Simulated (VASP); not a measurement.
Hg: single point with PBE

Hg:

```
Hg
1.0
    -1.94760    1.94760    1.94760
     1.94760   -1.94760    1.94760
     1.94760    1.94760   -1.94760
Hg
1
Cartesian
  0.0000 0.0000 0.0000
```

* Program: VASP 6.6.1
* Task: single point
* Functional: PBE
* Potentials or basis: VASP PAW PBE potentials, release 64 (Hg)
* Cutoff: 520 eV
* k mesh: 16 × 16 × 16
* Occupations: fermi-dirac, width 0.05 eV
* Spin: no spin polarisation
* Dipole correction: no
* Further INCAR settings: ALGO = Normal; EDIFF = 1e-07; NBANDS = 12

```yaml
Pressure: 0.1 GPa
Band_gap_on_the_k_mesh: zero (bands 6 and 7 overlap by 2.21 eV)
```

Levels at points of the mesh, in eV from the Fermi level:
| k point | band 4 | band 5 | band 6 | band 7 | band 8 | band 9 |
| --- | --- | --- | --- | --- | --- | --- |
| (0.00, 0.00, 0.00) | -6.42 | -5.85 | -5.85 | 13.51 | 13.51 | 13.51 |
| (0.50, 0.00, 0.00) | -5.83 | -5.44 | -1.65 | -0.46 | 8.33 | 9.44 |
| (0.50, 0.50, 0.50) | -5.54 | -5.54 | 1.75 | 3.81 | 3.81 | 3.81 |

It took 35 s on 1 thread of Intel(R) Xeon(R) Platinum 8275CL CPU @ 3.00GHz (Skylake/Cascade Lake) (shared host), peak memory 0.19 GiB.

Caveat: spin-orbit coupling is left out, which moves the levels of the heavy elements.
